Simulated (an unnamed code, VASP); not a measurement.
**Two plane-wave programs on Ti**

```
CELL_PARAMETERS angstrom
2.93036 0.00000 0.00000
-1.46518 2.53777 0.00000
0.00000 0.00000 9.36166
ATOMIC_POSITIONS crystal
Ti 0.00000 0.00000 0.00000
Ti 0.00000 0.00000 0.50000
Ti 0.33333 0.66667 0.75000
Ti 0.66667 0.33333 0.25000
```

Alike in both runs: functional r2SCAN; k mesh 18 × 18 × 6; occupations gaussian, width 0.1 eV; no spin polarisation.

The unnamed code relaxed the structure, and its values are those at the end. VASP's run is a single point on that final structure, the one shown.

|  | VASP | unnamed code |
| --- | --- | --- |
| version | VASP 6.6.1 | unnamed code |
| potentials or method | VASP PAW PBE potentials, release 64 (Ti_sv) | scalar-relativistic, plane waves, PAW |
| plane-wave cutoff (eV) | 520 | 500 |
| valence electrons in the cell | 48 | 48 |

VASP gave:

| Quantity | Value |
| --- | --- |
| gap on the k mesh at the Fermi level (eV) | none |
| pressure (GPa) | 0.4 |

**Question.** Which values does the unnamed code return?

**Answer.** gap on the k mesh at the Fermi level (eV): none; pressure (GPa): 0.0.

VASP's potentials were made for PBE, not for r2SCAN. A gap of «none» marks a metal or a gap that the smearing closes.
